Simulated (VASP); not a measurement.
Si:

```
Si
1.0
     0.00000    2.67062    2.61773
     2.67062    0.00000    2.61773
     2.67062    2.67062    0.00000
Si
2
Direct
  0.00000 0.00000 0.00000
  0.25000 0.25000 0.25000
```

| Property | Result |
| --- | --- |
| Program | VASP 6.6.1 |
| Task | relaxation of cell and atoms |
| Functional | PBE |
| Potentials or basis | VASP PAW PBE potentials, release 64 (Si) |
| Cutoff | 500 eV |
| k mesh | 6 × 6 × 6 |
| Occupations | gaussian, width 0.01 eV |
| Spin | no spin polarisation |

At the start: pressure 9.9 GPa; volume 18.67 Å³/atom.

Task: Where does the relaxation end?

Result: Over 9 steps the energy falls by 52.4 meV/atom and the volume is 20.46 Å³/atom (+9.6 %); space group I4_1/amd (No. 141, to 0.1 Å) before, Fd-3m (No. 227, to 0.1 Å).

Step by step:
| step | energy change (eV) | largest force (eV/Å) | pressure (GPa) | volume (Å³) |
| --- | --- | --- | --- | --- |
| 1 | 0.0000 | 0.0000 | 9.89 | 37.34 |
| 2 | -0.0496 | 0.0000 | -5.42 | 43.92 |
| 3 | -0.1031 | 0.0000 | -0.09 | 40.95 |
| 4 | -0.1030 | 0.0000 | 0.07 | 40.88 |
| 5 | -0.1044 | 0.0000 | 0.09 | 40.87 |
| 6 | -0.1047 | 0.0000 | 0.11 | 40.86 |
| 7 | -0.1047 | 0.0000 | 0.11 | 40.86 |
| 8 | -0.1047 | 0.0000 | -0.08 | 40.95 |
| 9 | -0.1048 | 0.0000 | 0.01 | 40.91 |

Final structure:
```
Si
1.0
     0.00000    2.73497    2.73465
     2.73497    0.00000    2.73465
     2.73497    2.73497    0.00000
Si
2
Cartesian
  0.0000 0.0000 0.0000
  1.3675 1.3675 1.3673
```

Time and hardware: the PBE cell relaxation behind this (2 atoms in its input) took 40 s on one MPI rank of AMD EPYC (Zen 3). The command was `mpirun -np 1 vasp_std > vasp.out`. The host was shared with other jobs, which can slow a run.
